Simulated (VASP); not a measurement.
A run of VASP 6.6.1 is set up as follows.

File INCAR:

```
SYSTEM = CsH
PREC = Accurate
ENCUT = 520
EDIFF = 1E-6
ISMEAR = -1
SIGMA = 0.146
LREAL = .False.
LASPH = .True.
NELM = 60
ALGO = Normal
ISIF = 2
LWAVE = .False.
LCHARG = .False.
GGA = PE
NBANDS = 18
```

File KPOINTS:

```
regular mesh
0
Gamma
  6 6 2
  0 0 0
```

POSCAR

```
CsH
1.0
    5.3394202767     -0.0000000001      0.0000000000
   -2.6697101383      4.6240736011      0.0000000000
    0.0000000000      0.0000000000      6.3516047824
Cs H
2 2
Direct
    0.3529247175      0.6774628326     -0.0621287082
    0.6477801871      0.3240545306      0.4382171271
    0.2273543369      0.4765084188      0.3569951339
    0.6796926831      0.3234107259      0.8746306155
```

Potentials or basis: VASP PAW PBE potentials, release 64 (Cs_sv, H).

The run is started by

```console
$ cat potpaw_PBE.64/Cs_sv/POTCAR potpaw_PBE.64/H/POTCAR > POTCAR
$ mpirun -np 1 vasp_std > vasp.out
```

What does it give for the largest force?

0.341 eV/Å.

Predict the band gap on the k mesh.

2.57 eV.

What does it give for the pressure?

0.8 GPa.

Stress tensor (GPa, compression positive):
```
 1.05 -0.10  0.06
-0.10 -0.15 -0.27
 0.06 -0.27  1.48
```

Caveat: the k points lie up to 0.49 Å⁻¹ apart; the atoms stand as in a frame of molecular dynamics; spin-orbit coupling is left out, which moves the levels of the heavy elements. A k mesh can miss the band edges.

The PBE single point behind this (4 atoms in its input) took 2.8 min (wall time) on one MPI rank of Intel Xeon 8259CL. The host was shared with other jobs.
